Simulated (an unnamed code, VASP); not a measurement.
One calculation of BaZrO3, two programs

INCAR

```
SYSTEM = BaZrO3
PREC = Accurate
ENCUT = 1340
EDIFF = 1E-6
ISMEAR = 0
SIGMA = 0.01
LREAL = .False.
LASPH = .True.
NELM = 120
ALGO = Normal
ISIF = 2
LWAVE = .False.
LCHARG = .False.
GGA = PE
NBANDS = 28
GGA_COMPAT = .False.
```

The input KPOINTS:

```
Automatic mesh
0
Gamma
  6 6 6
  0 0 0
```

File POSCAR:

```
BaZrO3
1.0
    4.1632093537      0.0000000000      0.0000000000
    0.0000000000      4.1632093537      0.0000000000
    0.0000000000      0.0000000000      4.1632093537
Ba Zr O
1 1 3
Direct
    0.0000000000      0.0000000000      0.0000000000
    0.5000000000      0.5000000000      0.5000000000
    0.0000000000      0.5000000000      0.5000000000
    0.5000000000      0.0000000000      0.5000000000
    0.5000000000      0.5000000000      0.0000000000
```

Input for the unnamed code:

```yaml
crystal:
  lattice:
    - [4.163209353749564, 0.0, 0.0]
    - [0.0, 4.163209353749564, 0.0]
    - [0.0, 0.0, 4.163209353749564]
  atoms:
    - { symbol: Ba, position: [0.0, 0.0, 0.0] }
    - { symbol: Zr, position: [0.5, 0.5, 0.5] }
    - { symbol: O, position: [0.0, 0.5, 0.5] }
    - { symbol: O, position: [0.5, 0.0, 0.5] }
    - { symbol: O, position: [0.5, 0.5, 0.0] }
basis:
  ecutwfc: 470.0
kpoints:
  mp_grid:
    grid: [6, 6, 6]
hamiltonian:
  xc: pbe
scf:
  occupations:
    method: fixed
output:
  stress: true
```

Alike in both runs: task single point; functional PBE; k mesh 6 × 6 × 6; no spin polarisation.

```csv
,VASP,unnamed code
version,VASP 6.6.1,unnamed code
potentials or method,"VASP PAW PBE potentials, release 64 (Ba_sv, Zr_sv, O_h), cutoff 1340 eV","plane waves, PAW"
occupations,"gaussian, width 0.01 eV",fixed
valence electrons in the cell,40,40
```

VASP gave:

* pressure (GPa): 8.6

Problem. What did the unnamed code give for the same quantities?

Solution. Pressure (GPa): 7.6.

Spin-orbit coupling is off throughout.
